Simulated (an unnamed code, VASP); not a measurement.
## LiBe3H6: VASP beside the unnamed code

```
Li Be H
1.0
     5.06764    0.00000    0.00000
     0.00000    5.06764    0.00000
     0.00000    0.00000    5.48575
Li Be H
2 6 12
Direct
  0.00000 0.50000 0.50000
  0.50000 0.00000 0.00000
  0.00000 0.00000 0.25000
  0.00000 0.00000 0.75000
  0.64369 0.22326 0.50000
  0.35631 0.77674 0.50000
  0.77674 0.64369 0.00000
  0.22326 0.35631 0.00000
  0.78143 0.22342 0.26864
  0.21857 0.77658 0.26864
  0.77658 0.78143 0.23136
  0.22342 0.21857 0.23136
  0.78143 0.22342 0.73136
  0.21857 0.77658 0.73136
  0.77658 0.78143 0.76864
  0.22342 0.21857 0.76864
  0.50000 0.00000 0.50000
  0.50000 0.50000 0.50000
  0.50000 0.50000 0.00000
  0.00000 0.50000 0.00000
```

Alike in both runs: functional PBE; k mesh 4 × 4 × 4; occupations gaussian, width 0.1 eV; no spin polarisation.

The unnamed code relaxed the structure, and its values are those at the end. VASP's run is a single point on that final structure, the one shown.

|  | VASP | unnamed code |
| --- | --- | --- |
| version | VASP 6.6.1 | unnamed code |
| potentials or method | VASP PAW PBE potentials, release 64 (Li_sv, Be, H) | scalar-relativistic, plane waves, PAW |
| plane-wave cutoff (eV) | 520 | 420 |
| valence electrons in the cell | 30 | 30 |

VASP gave:

- gap on the k mesh at the Fermi level (eV): none
- rms of the force components (eV/Å): 0.011

Question: What did the unnamed code give for the same quantities?

Answer: gap on the k mesh at the Fermi level (eV): none; rms of the force components (eV/Å): 0.010.

A gap of «none» marks a metal or a gap that the smearing closes.

Noted on VASP's run: the cutoff is under 1.25 times that of the potentials, so the pressure is a little rough.

Run times:

|  | VASP | unnamed code |
| --- | --- | --- |
| wall time | not given | 101 s |
| run on | 1 core | 1 thread |
| processor | Intel Xeon 6975P-C (Granite Rapids) | Arm Neoverse V1 |
| launch command | `mpirun -np 1 vasp_std > vasp.out` | `dft run input.yaml --threads 1 --pin off --max-ram 2560MiB --backend cpu --events-out ev --progress --plain --runs-dir out` |

Each run was timed once on a host shared with other jobs, which can slow it. The unnamed code's time covers its whole relaxation, of 18 steps. The unnamed code was a development build. These times show the scale of the cost.
